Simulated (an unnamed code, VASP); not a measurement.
**Ba2TiO4 in VASP and in the unnamed code**

Contents of INCAR:

```
PREC = Accurate
ENCUT = 600
EDIFF = 1E-6
ISMEAR = 0
SIGMA = 0.1
LREAL = False
LASPH = True
NELM = 200
ALGO = Normal
ISIF = 2
LWAVE = False
LCHARG = False
ISPIN = 2
MAGMOM = 0 0 1 0 0 0 0
LORBIT = 11
LMAXMIX = 4
GGA = PS
NBANDS = 41
GGA_COMPAT = False
```

KPOINTS

```
regular mesh
0
Gamma
  4 4 2
```

Contents of POSCAR:

```
Ba2TiO4
1.0
    3.9820530000      0.0000000000      0.0000000000
    0.0000000000      3.9820530000      0.0000000000
    0.0000000000      0.0000000000      8.7881510000
Ba Ti O
2 1 4
Direct
    0.0000000000      0.0000000000      0.7255710000
    0.0000000000      0.0000000000      0.2744290000
    0.5000000000      0.5000000000      0.5000000000
    0.0000000000      0.5000000000      0.5000000000
    0.5000000000      0.5000000000      0.7266170000
    0.5000000000      0.5000000000      0.2733830000
    0.5000000000      0.0000000000      0.5000000000
```

Input for the unnamed code:

```yaml
crystal:
  lattice:
    - [3.982053, 0.0, 0.0]
    - [0.0, 3.982053, 0.0]
    - [0.0, 0.0, 8.788151]
  atoms:
    - { symbol: Ba, position: [0.0, 0.0, 0.725571] }
    - { symbol: Ba, position: [0.0, 0.0, 0.274429] }
    - { symbol: Ti, position: [0.5, 0.5, 0.5], spin: 1.0 }
    - { symbol: O, position: [0.0, 0.5, 0.5] }
    - { symbol: O, position: [0.5, 0.5, 0.726617] }
    - { symbol: O, position: [0.5, 0.5, 0.273383] }
    - { symbol: O, position: [0.5, 0.0, 0.5] }
basis:
  ecutwfc: 420
kpoints:
  mp_grid: { grid: [4, 4, 2] }
hamiltonian:
  xc: pbesol
scf:
  occupations: { method: gaussian, width: 0.1 }
  lower_state_search: "off"
output:
  forces: true
  stress: true
  eigenvalues: true
  populations: true
magnetization:
  spin_polarized: true
```

Alike in both runs: task single point; functional PBEsol; k mesh 4 × 4 × 2; occupations gaussian, width 0.1 eV; collinear spin.

|  | VASP | unnamed code |
| --- | --- | --- |
| version | VASP 6.6.1 | unnamed code |
| potentials or method | VASP PAW PBE potentials, release 64 (Ba_sv, Ti_sv, O) | scalar-relativistic, plane waves, PAW |
| plane-wave cutoff (eV) | 600 | 420 |
| valence electrons in the cell | 56 | 56 |

The unnamed code gave:

| Item | Value |
| --- | --- |
| gap on the k mesh at the Fermi level (eV) | 1.89 |
| least direct gap on the mesh (eV) | 1.96 |
| pressure (GPa) | -4.8 |
| traceless stress, the component that is largest in VASP (GPa) | 1.06 |
| rms of the force components (eV/Å) | 0.214 |
| net moment per atom (μB) | 0.00 |

Task: Which values does VASP return?

Result: gap on the k mesh at the Fermi level (eV): 1.87; least direct gap on the mesh (eV): 1.92; pressure (GPa): -3.6; traceless stress, the component that is largest in VASP (GPa): 0.72; rms of the force components (eV/Å): 0.165; net moment per atom (μB): 0.00.

VASP's potentials were made for PBE, not for PBEsol. Atom by atom the forces differ by 0.054 eV/Å (rms over components). The unnamed code's warnings: seeded moment not kept.

Spin-orbit coupling is off throughout.

Run times:

|  | VASP | unnamed code |
| --- | --- | --- |
| wall time | not given | 4.3 s |
| run on | 1 core | 2 threads |
| processor | virtual AMD Turin | Intel Xeon 6975P-C (Granite Rapids) |
| launch command | `mpirun -np 1 vasp_std > vasp.out` | `dft run input.yaml --threads 2 --pin off --max-ram 5120MiB --backend cpu --events-out ev --progress --plain --runs-dir out` |

Each run was timed once on a shared host, so it is rough. A run may also have computed things that aren't shown. The unnamed code was a development build.
